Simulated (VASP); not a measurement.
# Al5BAs6 (P31m) in VASP: relaxation of cell and atoms with PBE

Aim: the relaxation of cell and atoms of Al5BAs6 with PBE.

All numbers are computed with VASP 6.6.1; they aren't measurements. Logs are shortened: lines on timing, memory, paths and dates and some standing lists are left out, and cuts for length are marked.

## 1. The cell of the first run

It takes space group P31m (No. 157, trigonal). Conventional cell: a = 6.809 Å, b = 6.809 Å, c = 6.463 Å, α = 90.00°, β = 90.00°, γ = 120.00°. Within 3.3 Å of Al (site symmetry 3) lie 4 As at 2.47 to 2.53 Å. Within 3.2 Å of Al (site symmetry m) lie 4 As at 2.44 to 2.49 Å. B (site symmetry 3m) has 4 As at 2.13 Å within 2.8 Å. As (site symmetry 3) has 4 Al at 2.44 to 2.47 Å within 3.2 Å. Within 2.8 Å of As (site symmetry 3m) lie 1 B at 2.13 Å and 3 Al at 2.45 Å. Within 2.8 Å of As (site symmetry m) lie 1 B at 2.13 Å and 3 Al at 2.49 to 2.53 Å.

## 2. Relaxation of cell and atoms, PBE

The input, INCAR:

```
ALGO     = Normal         # electronic algorithm
EDIFF    = 1E-7           # SCF threshold, eV
EDIFFG   = -0.01          # ionic threshold
ENCUT    = 600            # plane-wave cutoff, eV
GGA      = PE             # functional
IBRION   = 2              # ionic algorithm
ISIF     = 3              # what is computed and relaxed
ISMEAR   = 0              # smearing method
LASPH    = T              # aspherical terms in the spheres
LCHARG   = F              # write CHGCAR
LREAL    = F              # projectors in reciprocal space
LWAVE    = F              # write WAVECAR
NELM     = 100            # most SCF steps
NSW      = 100            # ionic steps
PREC     = Accurate       # precision mode
SIGMA    = 0.02           # smearing width, eV
```

The input, KPOINTS:

```
k-points
0
Gamma
  6 6 4
```

The input, POSCAR:

```
Al5BAs6
1.0
    6.8089923840      0.0000000000      0.0000000000
   -3.4044961920      5.8967603788      0.0000000000
    0.0000000000      0.0000000000      6.4626429047
Al B As
5 1 6
Direct
    0.6666666667      0.3333333333      0.0022201805
    0.3333333333      0.6666666667      0.0022201805
    0.0000000000      0.3197564743      0.5003699702
    0.6802435257      0.6802435257      0.5003699702
    0.3197564743      0.0000000000      0.5003699702
    0.0000000000      0.0000000000      0.9983646739
    0.6666666667      0.3333333333      0.3838479567
    0.3333333333      0.6666666667      0.3838479567
    0.0000000000      0.0000000000      0.3279291439
    0.0000000000      0.2943805506      0.8854866857
    0.7056194494      0.7056194494      0.8854866857
    0.2943805506      0.0000000000      0.8854866857
```

Potentials or basis: VASP PAW PBE potentials, release 64 (Al, B, As).

Started as:

```
> cat potpaw_PBE.64/Al/POTCAR potpaw_PBE.64/B/POTCAR potpaw_PBE.64/As/POTCAR > POTCAR
> mpirun -np 1 vasp_std > vasp.out
```

OUTCAR:

```text
EDIFF = 1E-7
   EDIFFG = -0.01
   ENCUT = 600
   GGA = PE
   IBRION = 2
   ISIF = 3
   ISMEAR = 0
   LASPH = T
   LREAL = F
   NELM = 100
   NSW = 100
   PREC = Accurate

 ion  position               nearest neighbor table
   1  0.667  0.333  0.002-   7 2.47  10 2.53  12 2.53  11 2.53
   2  0.333  0.667  0.002-   8 2.47  12 2.53  10 2.53  11 2.53
   3  0.000  0.320  0.500-   7 2.44   8 2.44   9 2.45  10 2.49
   4  0.680  0.680  0.500-   8 2.44   7 2.44   9 2.45  11 2.49
   5  0.320  0.000  0.500-   8 2.44   7 2.44   9 2.45  12 2.49
   6  0.000  0.000  0.998-   9 2.13  12 2.13  11 2.13  10 2.13
   7  0.667  0.333  0.384-   3 2.44   5 2.44   4 2.44   1 2.47
   8  0.333  0.667  0.384-   5 2.44   3 2.44   4 2.44   2 2.47
   9  0.000  0.000  0.328-   6 2.13   5 2.45   3 2.45   4 2.45
  10  0.000  0.294  0.885-   6 2.13   3 2.49   1 2.53   2 2.53
  11  0.706  0.706  0.885-   6 2.13   4 2.49   2 2.53   1 2.53
  12  0.294  0.000  0.885-   6 2.13   5 2.49   2 2.53   1 2.53

  LATTYP: Found a hexagonal cell.
 ALAT       =     6.8089923840
 C/A-ratio  =     0.9491335194

  Lattice vectors:

 A1 = (   6.8089923840,   0.0000000000,   0.0000000000)
 A2 = (  -3.4044961920,   5.8967603788,   0.0000000000)
 A3 = (   0.0000000000,   0.0000000000,   6.4626429047)

Analysis of symmetry for initial positions (statically):
=====================================================================
 Subroutine PRICEL returns:
 Original cell was already a primitive cell.

 Routine SETGRP: Setting up the symmetry group for a
 hexagonal supercell.

 Subroutine GETGRP returns: Found  6 space group operations
 (whereof  6 operations were pure point group operations)
 out of a pool of 24 trial point group operations.

The static configuration has the point symmetry C_3v.

Analysis of symmetry for dynamics (positions and initial velocities):
=====================================================================
 Subroutine PRICEL returns:
 Original cell was already a primitive cell.

 Routine SETGRP: Setting up the symmetry group for a
 hexagonal supercell.

 Subroutine GETGRP returns: Found  6 space group operations
 (whereof  6 operations were pure point group operations)
 out of a pool of 24 trial point group operations.

The dynamic configuration has the point symmetry C_3v.

 Subroutine INISYM returns: Found  6 space group operations
 (whereof  6 operations are pure point group operations),
 and found     1 'primitive' translations

----------------------------------------------------------------------------------------

[... 102 lines left out ...]
   PREC   = accura    normal or accurate (medium, high low for compatibility)
   ISTART =      0    job   : 0-new  1-cont  2-samecut
   ICHARG =      2    charge: 1-file 2-atom 10-const
   ISPIN  =      1    spin polarized calculation?
   LNONCOLLINEAR =      F non collinear calculations
   LSORBIT =      F    spin-orbit coupling
   LASPH  =      T    aspherical Exc in radial PAW
   ENCUT  =  600.0 eV  44.10 Ry    6.64 a.u.  13.60 13.60 12.91*2*pi/ulx,y,z
   NELM   =    100;   NELMIN=  2; NELMDL= -5     # of ELM steps
   EDIFF  = 0.1E-06   stopping-criterion for ELM
   LREAL  =      F    real-space projection
   EDIFFG = -.1E-01   stopping-criterion for IOM
   NSW    =    100    number of steps for IOM
   IBRION =      2    ionic relax: 0-MD 1-quasi-New 2-CG
   NFREE  =      1    steps in history (QN), initial steepest desc. (CG)
   ISIF   =      3    stress and relaxation
   ISYM   =      2    0-nonsym 1-usesym 2-fastsym
   POTIM  = 0.5000    time-step for ionic-motion
   TEBEG  =    0.0;   TEEND  =   0.0 temperature during run
   PSTRESS=    0.0 pullay stress
   NELECT =      48.0000    total number of electrons
   NUPDOWN=      -1.0000    fix difference up-down
   EMIN   =  10.00;   EMAX   =-10.00  energy-range for DOS
   EFERMI =   0.00;   METHOD = LEGACY
   ISMEAR =     0;   SIGMA  =   0.02  broadening in eV -4-tet -1-fermi 0-gaus
   EFERMI_NEDOS =   21; number of points for ismear=-14 and -15
   IALGO  =     38    algorithm
   IMIX   =      4    mixing-type and parameters
     AMIX     =   0.40;   BMIX     =  1.00
     AMIX_MAG =   1.60;   BMIX_MAG =  1.00
  volume/ion in A,a.u.               =      21.62       145.92
  Fermi-wavevector in a.u.,A,eV,Ry     =   0.932795  1.762728 11.838529  0.870107
  Thomas-Fermi vector in A             =   2.059430
   LORBIT       =      0    0 simple, 1 ext, 2 COOP (PROOUT), +10 PAW based schemes
   GGA     = PE    functional components
   LHFCALC =     F    Hartree Fock is set to
   AEXX    =    0.0000 exact exchange contribution
   IVDW    =     0    specifies the selected vdW correction
   LEPSILON=     F    determine dielectric tensor
   LRPA    =     F    only Hartree local field effects (RPA)
 conjugate gradient relaxation of ions
 non-spin polarized calculation
 Gauss-broadening in eV      SIGMA  =   0.02
  energy-cutoff  :      600.00
  volume of cell :      259.48
 maximum number of plane-waves:      8714
   NGX = 27   NGY = 27   NGZ = 25

--------------------------------------- Ionic step        1  -------------------------------------------

 number of electron      47.9999998 magnetization

 Free energy of the ion-electron system (eV)
  ---------------------------------------------------
  ext. energy  EPLUGINS =         0.00000000
  ---------------------------------------------------
  free energy    TOTEN  =       -57.53766819 eV

  energy without entropy =      -57.53766819  energy(sigma->0) =      -57.53766819

------------------------ aborting loop because EDIFF is reached ----------------------------------------

  FORCE on cell =-STRESS in cart. coord.  units (eV):
  Direction    XX          YY          ZZ          XY          YZ          ZX
  --------------------------------------------------------------------------------------
  -------------------------------------------------------------------------------------
  Total        0.5089678      0.5089678      0.7061486      0.0000000      0.0000000      0.0000000
  in kB        3.1426381      3.1426381      4.3601379      0.0000000      0.0000000      0.0000000
  external PRESSURE =       3.5484714 kB  Pullay stress =       0.0000000 kB
[... 171 lines left out ...]
--------------------------------------- Ionic step        5  -------------------------------------------

 number of electron      47.9999998 magnetization

 Free energy of the ion-electron system (eV)
  ---------------------------------------------------
  ext. energy  EPLUGINS =         0.00000000
  ---------------------------------------------------
  free energy    TOTEN  =       -57.53918891 eV

  energy without entropy =      -57.53918891  energy(sigma->0) =      -57.53918891

 E-fermi :   4.2324     XC(G=0):  -9.1310

 val. band max:        4.1350627806   @ k =   0.0000   0.0000   0.0000
 cond. band min:       5.3461227433   @ k =   0.3333   0.3333   0.2500
 fundamental gap:      1.2110599627
 Fermi energy:         4.2324011733

 k-point     1 :       0.0000    0.0000    0.0000
  band No.  band energies     occupation
      1      -8.3819      2.00000
      2      -6.7705      2.00000
      3      -6.2995      2.00000
      4      -6.2404      2.00000
      5      -6.2404      2.00000
      6      -6.0871      2.00000
[... 844 lines left out ...]
  FREE ENERGIE OF THE ION-ELECTRON SYSTEM (eV)
  ---------------------------------------------------
  free  energy   TOTEN  =       -57.5391889101 eV

  energy  without entropy=      -57.5391889101  energy(sigma->0) =      -57.53918891

 reached required accuracy - stopping structural energy minimisation
```

OSZICAR:

```text
N       E                     dE             d eps       ncg     rms          rms(c)
DAV:   1     0.180804445060E+03    0.18080E+03   -0.19799E+04  1488   0.143E+03
DAV:   2    -0.407959483554E+02   -0.22160E+03   -0.21023E+03  1869   0.184E+02
DAV:   3    -0.585417866898E+02   -0.17746E+02   -0.17550E+02  1880   0.541E+01
DAV:   4    -0.589310430719E+02   -0.38926E+00   -0.38780E+00  1811   0.886E+00
[... 39 lines left out ...]
DAV:   1    -0.575391835191E+02   -0.31440E-04   -0.10286E-03  1551   0.137E-01    0.101E-02
DAV:   2    -0.575391890085E+02   -0.54893E-05   -0.77581E-05  1775   0.345E-02    0.537E-03
DAV:   3    -0.575391887033E+02    0.30514E-06   -0.23510E-06  1782   0.744E-03    0.299E-03
DAV:   4    -0.575391888104E+02   -0.10706E-06   -0.51967E-07  1720   0.309E-03    0.126E-03
DAV:   5    -0.575391889101E+02   -0.99738E-07   -0.48355E-08  1031   0.105E-03
   5 F= -.57539189E+02 E0= -.57539189E+02  d E =-.368666E-04
```

CONTCAR:

```text
Al5BAs6
   1.00000000000000
     6.8183911718225207    0.0000000000000000    0.0000000000000000
    -3.4091955859112604    5.9048999678194187   -0.0000000000000000
    -0.0000000000000000    0.0000000000000000    6.4755085406732515
  Al              B               As
     5     1     6
Direct
     0.6666666667000030    0.3333333332999970    0.0020295815191725
     0.3333333332999970    0.6666666667000030    0.0020295815191725
     0.0000000000000000    0.3198457041242661    0.5005109544507802
     0.6801542958757339    0.6801542958757339    0.5005109544507802
     0.3198457041242661    0.0000000000000000    0.5005109544507802
     0.0000000000000000    0.0000000000000000    0.9983272875482810
     0.6666666667000030    0.3333333332999970    0.3840341446839066
     0.3333333332999970    0.6666666667000030    0.3840341446839066
     0.0000000000000000    0.0000000000000000    0.3281216613054728
     0.0000000000000000    0.2944336841229321    0.8852969317625813
     0.7055663158770679    0.7055663158770679    0.8852969317625813
     0.2944336841229321    0.0000000000000000    0.8852969317625813

  0.00000000E+00  0.00000000E+00  0.00000000E+00
  0.00000000E+00  0.00000000E+00  0.00000000E+00
  0.00000000E+00  0.00000000E+00  0.00000000E+00
  0.00000000E+00  0.00000000E+00  0.00000000E+00
  0.00000000E+00  0.00000000E+00  0.00000000E+00
  0.00000000E+00  0.00000000E+00  0.00000000E+00
  0.00000000E+00  0.00000000E+00  0.00000000E+00
  0.00000000E+00  0.00000000E+00  0.00000000E+00
  0.00000000E+00  0.00000000E+00  0.00000000E+00
  0.00000000E+00  0.00000000E+00  0.00000000E+00
  0.00000000E+00  0.00000000E+00  0.00000000E+00
  0.00000000E+00  0.00000000E+00  0.00000000E+00
```

Wall time 7.9 min (1 thread of AMD EPYC 9R45 (Zen 5), shared host); peak memory 0.52 GiB.

Results:

```yaml
Free_energy: -57.5392 eV
Relaxed_volume: 21.73 Å³/atom
Relaxed_cell: a = 6.818 Å, b = 6.818 Å, c = 6.476 Å, α = 90.00°, β = 90.00°, γ = 120.00°
Space_group_after_relaxing_to_0.1_Å: P31m (No. 157)
Energy_gained_by_relaxing: 0.1 meV/atom
Ionic_steps: 5
Pressure_after_relaxing: 0.0 GPa
Largest_force_after_relaxing: 0.006 eV/Å
Band_gap_on_the_k_mesh: 1.21 eV (least direct gap 1.27 eV)
```

Forces in eV/Å, atoms in the order of the input:
```
Al   0.000  0.000 -0.002
Al   0.000  0.000 -0.002
Al  -0.002  0.004  0.002
Al  -0.002 -0.004  0.002
Al   0.004  0.000  0.002
B    0.000  0.000  0.001
As   0.000  0.000  0.001
As   0.000  0.000  0.001
As   0.000  0.000  0.006
As   0.000  0.000 -0.004
As   0.000  0.000 -0.004
As   0.000  0.000 -0.004
```

The path:
```
step  energy change (eV)  largest force (eV/Å)  pressure (GPa)  volume (Å³)
   1              0.0000                0.0296            0.35       259.48
   2             -0.0012                0.0108           -0.17       261.28
   3             -0.0015                0.0132           -0.01       260.72
   4             -0.0015                0.0131           -0.01       260.74
   5             -0.0015                0.0063           -0.01       260.72
```

Final structure:
```cif
data_structure
_symmetry_space_group_name_H-M 'P 1'
_symmetry_Int_Tables_number 1
_cell_length_a 6.8184
_cell_length_b 6.8184
_cell_length_c 6.4755
_cell_angle_alpha 90.000
_cell_angle_beta 90.000
_cell_angle_gamma 120.000
_cell_volume 260.72
loop_
_atom_site_label
_atom_site_type_symbol
_atom_site_fract_x
_atom_site_fract_y
_atom_site_fract_z
_atom_site_occupancy
Al1 Al 0.66667 0.33333 0.00203 1
Al2 Al 0.33333 0.66667 0.00203 1
Al3 Al 0.00000 0.31985 0.50051 1
Al4 Al 0.68015 0.68015 0.50051 1
Al5 Al 0.31985 0.00000 0.50051 1
B1 B 0.00000 0.00000 0.99833 1
As1 As 0.66667 0.33333 0.38403 1
As2 As 0.33333 0.66667 0.38403 1
As3 As 0.00000 0.00000 0.32812 1
As4 As 0.00000 0.29443 0.88530 1
As5 As 0.70557 0.70557 0.88530 1
As6 As 0.29443 0.00000 0.88530 1
```

Levels at points of the mesh, in eV from the valence-band top:
| k point | band 22 | band 23 | band 24 | band 25 | band 26 | band 27 |
| --- | --- | --- | --- | --- | --- | --- |
| (0.00, 0.00, 0.00) | -0.22 | 0.00 | 0.00 | 1.27 | 2.02 | 2.02 |
| (0.50, 0.00, 0.00) | -1.06 | -1.06 | -0.89 | 1.47 | 2.68 | 2.97 |
| (0.00, 0.00, 0.50) | -0.79 | -0.47 | -0.47 | 1.71 | 2.14 | 2.57 |
| (0.50, 0.00, 0.50) | -1.62 | -1.58 | -1.55 | 1.63 | 1.81 | 2.50 |

A k mesh can miss the band edges.
